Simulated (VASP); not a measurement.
A run of VASP 6.6.1 is set up as follows.

File INCAR:

```
PREC     = Accurate       # precision mode
ENCUT    = 600            # plane-wave cutoff, eV
EDIFF    = 1E-6           # SCF threshold, eV
ISMEAR   = 0              # smearing method
SIGMA    = 0.1            # smearing width, eV
LREAL    = F              # projectors in reciprocal space
LASPH    = T              # aspherical terms in the spheres
NELM     = 60             # most SCF steps
ALGO     = Normal         # electronic algorithm
ISIF     = 3              # what is computed and relaxed
LWAVE    = F              # write WAVECAR
LCHARG   = F              # write CHGCAR
GGA      = PE             # functional
IBRION   = 2              # ionic algorithm
NSW      = 90             # ionic steps
EDIFFG   = -0.04          # ionic threshold
```

File KPOINTS:

```
regular mesh
0
Gamma
  6 6 2
```

File POSCAR:

```
BePd3O4
1.0
    3.2659192285      0.0000000000      0.0000000000
    0.0000000000      3.2659192285      0.0000000000
    0.0000000000      0.0000000000      8.1072526276
Be Pd O
1 3 4
Direct
    0.0000000000      0.0000000000      0.5000000000
    0.5000000000      0.5000000000      0.2923300000
    0.5000000000      0.5000000000      0.7076700000
    0.0000000000      0.0000000000      0.0000000000
    0.0000000000      0.5000000000      0.1591200000
    0.5000000000      0.0000000000      0.1591200000
    0.0000000000      0.5000000000      0.8408800000
    0.5000000000      0.0000000000      0.8408800000
```

Potentials or basis: VASP PAW PBE potentials, release 64 (Be, Pd, O).

Run with:

```console
$ cat potpaw_PBE.64/Be/POTCAR potpaw_PBE.64/Pd/POTCAR potpaw_PBE.64/O/POTCAR > POTCAR
$ mpirun -np 1 vasp_std > vasp.out
```

Task: Predict the relaxed volume.

Result: 11.48 Å³/atom.

Task: Predict the relaxed cell.

Result: a = 3.443 Å, b = 3.443 Å, c = 7.743 Å, α = 90.00°, β = 90.00°, γ = 90.00°.

Task: Estimate the space group after relaxing (to 0.1 Å).

Result: P4/mmm (No. 123).

Task: What does it give for the band gap on the k mesh?

Result: Zero (bands 28 and 29 overlap by 0.73 eV).

Forces in eV/Å, atoms in the order of the input:
```
Be   0.000  0.000  0.000
Pd   0.000  0.000 -0.003
Pd   0.000  0.000  0.003
Pd   0.000  0.000  0.000
O    0.000  0.000 -0.005
O    0.000  0.000 -0.005
O    0.000  0.000  0.005
O    0.000  0.000  0.005
```

Caveat: the k points lie up to 0.41 Å⁻¹ apart in the final cell, too coarse for converged energies and pressures of a metal.

Cost: the PBE cell relaxation behind this (8 atoms in its input) took 9 min of wall time on one MPI rank of Intel Xeon Platinum 8559C (Emerald Rapids). The host was shared with other jobs, which can slow a run.
